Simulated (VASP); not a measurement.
Input of a VASP 6.6.1 run:

Contents of INCAR:

```
PREC     = Accurate       # precision mode
ENCUT    = 520            # plane-wave cutoff, eV
EDIFF    = 1E-7           # SCF threshold, eV
ISMEAR   = 0              # smearing method
SIGMA    = 0.1            # smearing width, eV
LREAL    = False          # projectors in reciprocal space
LASPH    = True           # aspherical terms in the spheres
NELM     = 150            # most SCF steps
ALGO     = Normal         # electronic algorithm
ISIF     = 2              # what is computed and relaxed
LWAVE    = False          # write WAVECAR
LCHARG   = False          # write CHGCAR
ISPIN    = 2              # spin polarisation
MAGMOM   = 4 0            # initial moments
LORBIT   = 11             # projections on sites
LMAXMIX  = 4              # l up to which the mixer works
LDAU     = True           # DFT+U
LDAUTYPE = 2            
LDAUL    = 2 -1           # shell
LDAUU    = 4 0            # U, eV
LDAUJ    = 0 0          
LDAUPRINT= 1            
GGA      = PE             # functional
NBANDS   = 20             # bands
```

File KPOINTS:

```
regular mesh
0
Gamma
  12 12 12
```

The input POSCAR:

```
MnS
1.0
    0.0000000000      2.6045000000      2.6045000000
    2.6045000000      0.0000000000      2.6045000000
    2.6045000000      2.6045000000      0.0000000000
Mn S
1 1
Direct
    0.0000000000      0.0000000000      0.0000000000
    0.5000000000      0.5000000000      0.5000000000
```

Potentials or basis: VASP PAW PBE potentials, release 64 (Mn_pv, S).

Run with:

```console
$ cat potpaw_PBE.64/Mn_pv/POTCAR potpaw_PBE.64/S/POTCAR > POTCAR
$ mpirun -np 1 vasp_std > vasp.out
```

Q: Predict the band gap on the k mesh.

A: 0.56 eV (least direct gap 2.63 eV).

Q: Predict the pressure.

A: 4.3 GPa.

Q: What does it give for the net moment?

A: 5.00 μB per cell.

Q: Predict the site moments.

A: Mn +4.59; S +0.09 μB.

Eigenvalues of the final occupation matrices:
```
    site  spin  trace               eigenvalues
site 1 d     1   4.71  0.93 0.93 0.93 0.96 0.96
site 1 d     2   0.20  0.01 0.01 0.01 0.08 0.08
```

Caveat: the cell stands under pressure; a cell with one magnetic atom can't hold antiferromagnetic order, which such compounds often take. The state reached can hang on the start; a lower one may exist.

Timing: the PBE+U single point behind this (2 atoms in its input) took 69 s of wall time on one MPI rank of Intel Xeon Platinum 8488C (Sapphire Rapids). The host was shared, so the time is rough.
